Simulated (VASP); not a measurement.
Wanted: the native input for a VASP 6.6.1 run.

- Task: electric field gradients
- Functional: PBE
- Potentials or basis: VASP PAW PBE potentials, release 64 (Al)
- Cutoff: 400 eV
- k mesh: 15 × 15 × 15
- Occupations: fermi-dirac, width 0.05 eV
- Spin: no spin polarisation
- Dipole correction: no
- Further INCAR settings: ALGO = Normal; EDIFF = 1e-08; NBANDS = 8

The structure of Al lies in POSCAR:

```
Al
1.0
    2.6746912079      0.0000000000      0.0000000000
    0.0000000000      2.6746912079      0.0000000000
    0.0000000000      0.0000000000      2.6746912079
Al
1
Direct
    0.0000000000      0.0000000000      0.0000000000
```

This cell differs from its parent crystal: volume scaled by 0.95.

The input as run:

INCAR

```
PREC     = Accurate       # precision mode
ENCUT    = 400            # plane-wave cutoff, eV
EDIFF    = 1E-8           # SCF threshold, eV
ISMEAR   = -1             # smearing method
SIGMA    = 0.05           # smearing width, eV
LREAL    = F              # projectors in reciprocal space
LASPH    = T              # aspherical terms in the spheres
NELM     = 120            # most SCF steps
ALGO     = Normal         # electronic algorithm
ISIF     = 2              # what is computed and relaxed
LWAVE    = F              # write WAVECAR
LCHARG   = F              # write CHGCAR
GGA      = PE             # functional
LEFG     = T            
NBANDS   = 8              # bands
GGA_COMPAT= F
```

KPOINTS

```
Automatic mesh
0
Gamma
  15 15 15
```

Potentials or basis: VASP PAW PBE potentials, release 64 (Al).

The run is started by

```console
$ cat potpaw_PBE.64/Al/POTCAR > POTCAR
$ mpirun -np 1 vasp_std > vasp.out
```

It gave:

```
Pressure : 3.3 GPa
```

Caveat: without QUAD_EFG the Cq values of the log hold for a quadrupole moment of 1 mb, not for the nuclei.

Wall time 18 s on 1 thread of AMD EPYC 7R13 (shared host), peak memory 0.09 GiB.
